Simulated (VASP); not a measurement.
**ZrB2: single point with r2SCAN**

Crystal: ZrB2.

```
Zr B
1.0
     3.16752    0.00000    0.00000
    -1.58376    2.74316    0.00000
     0.00000    0.00000    3.55239
Zr B
1 2
Direct
  0.00000 0.00000 0.00000
  0.33333 0.66667 0.50000
  0.66667 0.33333 0.50000
```

```yaml
Program: VASP 6.6.1
Task: single point
Functional: r2SCAN
Potentials_or_basis: VASP PAW PBE potentials, release 64 (Zr_sv, B)
Cutoff: 520 eV
k_mesh: 6 × 6 × 6
Occupations: gaussian, width 0.1 eV
Spin: no spin polarisation
```

* Pressure: 0.2 GPa
* Band gap on the k mesh: zero (band 9 reaches 11.46 eV, above the bottom of band 10 at 10.26 eV)

Stress tensor (GPa, compression positive):
```
 0.78  0.00  0.00
 0.00  0.78  0.00
 0.00  0.00 -0.86
```

Levels at points of the mesh, in eV from the Fermi level:
```csv
k point,band 6,band 7,band 8,band 9,band 10,band 11,band 12,band 13
"(0.00, 0.00, 0.00)",-2.34,-2.34,-2.29,-2.27,4.00,4.00,4.77,4.77
"(0.50, 0.00, 0.00)",-8.84,-3.77,-2.89,-2.38,2.66,2.83,5.57,5.62
"(0.00, 0.00, 0.50)",-7.01,-0.63,-0.63,0.81,0.81,1.26,1.26,2.27
"(0.50, 0.00, 0.50)",-7.18,-4.46,-3.97,-1.87,4.28,4.61,5.94,6.79
```

It took 39 s on 1 thread of Intel(R) Xeon(R) Platinum 8488C (Sapphire Rapids), on a shared host, peak memory 0.15 GiB.

Caveat: the k points lie up to 0.38 Å⁻¹ apart; the PAW data sets were made with another functional, which shifts forces and pressure a little.
